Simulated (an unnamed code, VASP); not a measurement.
# Two plane-wave programs on YPd3

INCAR

```
PREC = Accurate ; ENCUT = 520
EDIFF = 1E-7 ; ISMEAR = -1
SIGMA = 0.02 ; LREAL = False
LASPH = True ; NELM = 100
ALGO = Normal ; ISIF = 2
LWAVE = False ; LCHARG = False
NBANDS = 28
```

Contents of KPOINTS:

```
Automatic mesh
0
Gamma
  4 4 4
```

Contents of POSCAR:

```
YPd3
1.0
    4.0612086685      0.0000000000      0.0000000000
    0.0000000000      4.0612086685      0.0000000000
    0.0000000000      0.0000000000      4.0612086685
Y Pd
1 3
Direct
    0.9930500000      0.9899600000      0.9744700000
    0.9975000000      0.4609800000      0.4918200000
    0.5183600000      0.9635500000      0.5227500000
    0.4963100000      0.5300600000      0.0007300000
```

Input for the unnamed code:

```yaml
crystal:
  lattice:
    - [4.061208668506096, 0.0, 0.0]
    - [0.0, 4.061208668506096, 0.0]
    - [0.0, 0.0, 4.061208668506096]
  atoms:
    - { symbol: "Y", position: [0.99305, 0.98996, 0.97447] }
    - { symbol: Pd, position: [0.9975, 0.46098, 0.49182] }
    - { symbol: Pd, position: [0.51836, 0.96355, 0.52275] }
    - { symbol: Pd, position: [0.49631, 0.53006, 0.00073] }
basis:
  ecutwfc: 540.0
  xc_grid: 2
kpoints:
  mp_grid:
    grid: [4, 4, 4]
hamiltonian:
  xc: lda
scf:
  convergence:
    dr2_threshold: 1.0e-09
  occupations:
    method: fermi_dirac
    width: 0.02
output:
  forces: true
  stress: true
```

Alike in both runs: task single point; functional LDA; k mesh 4 × 4 × 4; occupations fermi-dirac, width 0.02 eV; no spin polarisation.

|  | VASP | unnamed code |
| --- | --- | --- |
| version | VASP 6.6.1 | unnamed code |
| potentials or method | VASP PAW LDA potentials, release 64 (Y_sv, Pd), cutoff 520 eV | plane waves, PAW |
| valence electrons in the cell | 41 | 65 |

```tsv
	VASP	unnamed code	unnamed code less VASP
pressure (GPa)	-1.6	-1.9	-0.32
traceless stress, the component that is largest in VASP (GPa)	-2.01	-2.01	+0.006
rms of the force components (eV/Å)	0.708	0.699	-0.0086
```

LDA's correlation is that of Perdew and Zunger in VASP and of Perdew and Wang (1992) in the unnamed code. Atom by atom the forces differ by 0.009 eV/Å (rms over components). VASP's potentials hold 41 valence electrons a cell and the unnamed code's 65, so a difference there can come from the potentials and not from the codes. The unnamed code's warnings: stress scf threshold loose.

The k mesh is coarse, so the values compare programs but aren't converged.
